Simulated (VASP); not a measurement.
Write the native input for VASP 6.6.1 that does the following.

* Task: single point
* Functional: r2SCAN
* Potentials or basis: VASP PAW PBE potentials, release 64 (Sn_d, O)
* Cutoff: 520 eV
* k mesh: 6 × 6 × 6
* Occupations: fermi-dirac, width 0.02 eV
* Spin: no spin polarisation
* Dipole correction: no
* Further INCAR settings: ALGO = Normal; EDIFF = 1e-07; NBANDS = 64

SnO2:

```
Sn O
1.0
    -3.20014    3.36630    3.36630
     3.20014   -3.36630    3.36630
     3.20014    3.36630   -3.36630
Sn O
4 8
Cartesian
  0.0000 5.0495 1.6832
  3.2001 -1.6832 1.6832
  1.6001 1.6832 1.6832
  -1.6001 1.6832 1.6832
  1.6001 1.6832 -0.3764
  3.2001 2.9899 1.6832
  4.8002 1.6832 -0.3764
  3.2001 0.3764 1.6832
  0.0000 2.9899 1.6832
  0.0000 0.3764 1.6832
  -1.6001 1.6832 3.7427
  1.6001 1.6832 3.7427
```

The input as run:

POSCAR

```
SnO2
1.0
   -3.2001425945      3.3663035207      3.3663032624
    3.2001425945     -3.3663035207      3.3663032624
    3.2001425945      3.3663035207     -3.3663032624
Sn O
4 8
Direct
    1.0000000000      0.2500000000      0.7500000000
    0.0000000000      0.7500000000      0.2500000000
    0.5000000000      0.5000000000      0.5000000000
    0.5000000000      0.0000000000      0.0000000000
    0.1940958877      0.1940958877      0.5000000000
    0.6940958746      0.7500000000      0.9440958746
    0.1940958877      0.6940958877      1.0000000000
    0.3059041254      0.7500000000      0.5559041254
    0.6940958746      0.2500000000      0.4440958746
    0.3059041254      0.2500000000      0.0559041254
    0.8059041123      0.3059041123      0.0000000000
    0.8059041123      0.8059041123      0.5000000000
```

INCAR.step1

```
PREC = Accurate ; ENCUT = 520
ISMEAR = -1 ; SIGMA = 0.02
LREAL = False ; LASPH = True
NELM = 80 ; NBANDS = 64
GGA = PE ; ALGO = Normal
EDIFF = 1E-4 ; LWAVE = True
LCHARG = False
```

INCAR.step2

```
PREC = Accurate ; ENCUT = 520
EDIFF = 1E-7 ; ISMEAR = -1
SIGMA = 0.02 ; LREAL = False
LASPH = True ; NELM = 80
ALGO = Normal ; ISIF = 2
LWAVE = False ; LCHARG = False
METAGGA = R2SCAN ; LMIXTAU = True
NBANDS = 64 ; ISTART = 1
```

KPOINTS

```
Automatic mesh
0
Gamma
  6 6 6
```

Potentials or basis: VASP PAW PBE potentials, release 64 (Sn_d, O).

The run is started by

```bash
$ cat potpaw_PBE.64/Sn_d/POTCAR potpaw_PBE.64/O/POTCAR > POTCAR
$ cp INCAR.step1 INCAR
$ mpirun -np 1 vasp_std > vasp.out
$ cp INCAR.step2 INCAR
$ mpirun -np 1 vasp_std > vasp.out
```

It gave:

| Property | Result |
| --- | --- |
| Pressure | 1.1 GPa |
| Largest force | 0.029 eV/Å |
| Band gap on the k mesh | 1.79 eV |

Caveat: the PAW data sets were made with another functional, which shifts forces and pressure a little; spin-orbit coupling is left out, which moves the levels of the heavy elements.

Wall time 18 min on 1 thread of AMD EPYC 9R45 96-Core Processor (Zen 5), on a shared host, peak memory 0.44 GiB.
